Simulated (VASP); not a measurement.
Input of a VASP 6.6.1 run:

The input POSCAR:

```
C
1.0
    0.0000000000      2.1270000000      3.3480000000
    1.2280000000      0.0000000000      3.3480000000
    1.2280000000      2.1270000000      0.0000000000
C
2
Direct
    0.0936570171      0.9063429829      0.4391489297
    0.8333300000      0.1666700000      0.8333300000
```

Contents of INCAR.step1:

```
SYSTEM = C
PREC = Accurate
ENCUT = 520
ISMEAR = 0
SIGMA = 0.05
LREAL = .False.
LASPH = .True.
NELM = 100
NBANDS = 11
GGA = PE
ALGO = Normal
EDIFF = 1E-4
LWAVE = .True.
LCHARG = .False.
```

File INCAR.step2:

```
SYSTEM = C
PREC = Accurate
ENCUT = 520
EDIFF = 1E-6
ISMEAR = 0
SIGMA = 0.05
LREAL = .False.
LASPH = .True.
NELM = 100
ALGO = Normal
ISIF = 2
LWAVE = .False.
LCHARG = .True.
METAGGA = R2SCAN
LMIXTAU = .True.
LELF = .True.
LVHAR = .True.
NBANDS = 11
ISTART = 1
```

File KPOINTS:

```
regular mesh
0
Gamma
  14 14 14
  0 0 0
```

Potentials or basis: VASP PAW PBE potentials, release 64 (C).

The run is started by

```console
$ cat potpaw_PBE.64/C/POTCAR > POTCAR
$ cp INCAR.step1 INCAR
$ mpirun -np 1 vasp_std > vasp.out
$ cp INCAR.step2 INCAR
$ mpirun -np 1 vasp_std > vasp.out
```

What does it give for the pressure?

292.9 GPa.

Estimate the largest force.

117.284 eV/Å.

Stress tensor (GPa, compression positive):
```
727.67 278.06   0.00
278.06 150.47   0.00
  0.00   0.00   0.51
```

Caveat: the cell differs from its parent crystal (atom 1 (C) moved by (+0.600, +0.000) A along [1 1 0] and z); atoms lie so close that the PAW spheres overlap strongly, which falsifies energies and pressures; the stress differs along the axes, from 1 to 728 GPa; the PAW data sets were made with another functional, which shifts forces and pressure a little.

A run of the r2SCAN single point behind this (2 atoms in its input) took 8.2 min of wall time on one MPI rank of Intel Xeon Platinum 8559C (Emerald Rapids). The host was shared with other jobs.
